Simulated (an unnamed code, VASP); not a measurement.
# One calculation of BN, two programs

```
B N
1.0
     0.00000    3.30191    3.30191
     2.41198    0.00000    3.30191
     2.41198    3.30191    0.00000
B N
4 4
Direct
  0.09107 0.09107 0.40893
  0.40893 0.40893 0.09107
  0.15893 0.15893 0.84107
  0.84107 0.84107 0.15893
  0.15893 0.84107 0.15893
  0.84107 0.15893 0.84107
  0.09107 0.40893 0.09107
  0.40893 0.09107 0.40893
```

Alike in both runs: task relaxation of cell and atoms; functional PBE; k mesh 6 × 6 × 6; occupations gaussian, width 0.1 eV; no spin polarisation.

|  | VASP | unnamed code |
| --- | --- | --- |
| version | VASP 6.6.1 | unnamed code |
| potentials or method | VASP PAW PBE potentials, release 64 (B, N), cutoff 600 eV | scalar-relativistic, plane waves, PAW |
| valence electrons in the cell | 32 | 32 |

```csv
,VASP,unnamed code,unnamed code less VASP
"gap on the k mesh at the Fermi level, each at its own relaxed structure (eV)",5.10,5.13,+0.031
relaxed volume (Å³/atom),7.59,7.58,-0.005
relaxed cell length with the largest relative difference (Å),4.254,4.251,-0.0031
```

Noted on VASP's run: the volume moved by over 15 %.

Run times:

|  | VASP | unnamed code |
| --- | --- | --- |
| wall time | not given | 82 s |
| run on | 1 core | 1 thread |
| processor | Intel Xeon 8259CL | Intel Xeon at 2.5 GHz (Skylake/Cascade Lake) |
| launch command | `mpirun -np 1 vasp_std > vasp.out` | `dft run input.yaml --threads 1 --pin off --max-ram 2560MiB --backend cpu --events-out ev --progress --plain --runs-dir out` |

Each time is that of a single run on a host shared with other jobs, which can slow it. The unnamed code's time covers its whole relaxation, of 9 steps. The unnamed code was a development build.
